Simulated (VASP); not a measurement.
Si3Ge: single point with PBE

The system is Si3Ge.

```
CELL_PARAMETERS angstrom
3.88810 0.00000 0.00000
0.00000 3.88810 0.00000
0.00000 0.00000 5.48368
ATOMIC_POSITIONS crystal
Si 0.50000 0.00000 0.75488
Si 0.50000 0.50000 0.00000
Si 0.00000 0.50000 0.24512
Ge 0.00000 0.00000 0.50000
```

| Property | Result |
| --- | --- |
| Program | VASP 6.6.1 |
| Task | single point |
| Functional | PBE |
| Potentials or basis | VASP PAW PBE potentials, release 64 (Si, Ge_d) |
| Cutoff | 500 eV |
| k mesh | 2 × 2 × 2 |
| Occupations | gaussian, width 0.01 eV |
| Spin | no spin polarisation |

```
Pressure               : 4.3 GPa
Largest force          : 0.229 eV/Å
Band gap on the k mesh : 0.36 eV (least direct gap 0.58 eV)
```

Forces on the atoms (eV/Å):
```
Si   0.000  0.000  0.229
Si   0.000  0.000  0.000
Si   0.000  0.000 -0.229
Ge   0.000  0.000  0.000
```

Stress tensor (GPa, compression positive):
```
 7.01  0.00  0.00
 0.00  7.01  0.00
 0.00  0.00 -0.97
```

Levels at points of the mesh, in eV from the valence-band top:
```
           k point  band 10  band 11  band 12  band 13  band 14  band 15  band 16  band 17
(0.00, 0.00, 0.00)    -2.95    -0.03     0.00     0.00     0.58     0.76     2.48     2.50
(0.50, 0.00, 0.00)    -3.82    -3.78    -1.53    -1.28     2.13     2.48     4.58     4.79
(0.50, 0.50, 0.00)    -2.99    -2.93    -2.93    -2.86     0.36     0.78     0.78     0.89
(0.00, 0.00, 0.50)    -2.07    -2.07    -1.85    -1.85     0.87     1.18     3.04     3.13
(0.50, 0.00, 0.50)    -1.43    -1.29    -1.23    -1.13     0.95     1.39     3.17     3.30
(0.50, 0.50, 0.50)    -3.91    -3.91    -3.90    -3.85     4.20     4.34     4.34     4.47
```

Run time: 8.6 s on 1 thread of Intel Xeon 8481C (shared host), peak memory 0.17 GiB.

Caveat: the k points lie up to 0.81 Å⁻¹ apart, too coarse for converged energies, forces and pressures. A k mesh can miss the band edges.
